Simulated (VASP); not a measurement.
A run of VASP 6.6.1 is set up as follows.

INCAR

```
PREC     = Accurate       # precision mode
ENCUT    = 520            # plane-wave cutoff, eV
EDIFF    = 1E-6           # SCF threshold, eV
ISMEAR   = 0              # smearing method
SIGMA    = 0.1            # smearing width, eV
LREAL    = F              # projectors in reciprocal space
LASPH    = T              # aspherical terms in the spheres
NELM     = 80             # most SCF steps
ALGO     = Normal         # electronic algorithm
ISIF     = 2              # what is computed and relaxed
LWAVE    = F              # write WAVECAR
LCHARG   = F              # write CHGCAR
LDIPOL   = T            
IDIPOL   = 3            
DIPOL    = 0.5 0.5 0.500
GGA      = CA             # functional
IBRION   = 2              # ionic algorithm
NSW      = 90             # ionic steps
EDIFFG   = -0.03          # ionic threshold
```

File KPOINTS:

```
Automatic mesh
0
Gamma
  11 11 1
```

POSCAR

```
Pd
1.0
    2.7145474424      0.0000000000      0.0000000000
    0.0000000000      2.7145474424      0.0000000000
    0.0000000000      0.0000000000     22.7584247130
Pd
4
Selective dynamics
Direct
    0.5000000000      0.5000000000      0.3734880646  F F F
    0.0000000000      0.0000000000      0.4578293549  F F F
    0.5000000000      0.5000000000      0.5421706451  T T T
    0.0000000000      0.0000000000      0.6265119354  T T T
```

Potentials or basis: VASP PAW LDA potentials, release 64 (Pd).

Run with:

```sh
$ cat potpaw_LDA.64/Pd/POTCAR > POTCAR
$ mpirun -np 1 vasp_std > vasp.out
```

Problem. Predict the band gap on the k mesh.

Solution. Zero (bands 20 and 21 overlap by 0.81 eV).

Problem. Predict the energy gained by relaxing.

Solution. 0.8 meV/atom.

Final structure:
```
CELL_PARAMETERS angstrom
2.71455 0.00000 0.00000
0.00000 2.71455 0.00000
0.00000 0.00000 22.75842
ATOMIC_POSITIONS crystal
Pd 0.50000 0.50000 0.37349
Pd 0.00000 0.00000 0.45783
Pd 0.50000 0.50000 0.54226
Pd 0.00000 0.00000 0.62527
```

Cost: the LDA relaxation behind this (4 atoms in its input) took 3.2 min (wall time) on one MPI rank of Intel Xeon Platinum 8488C (Sapphire Rapids). The host was shared with other jobs, which can slow a run.
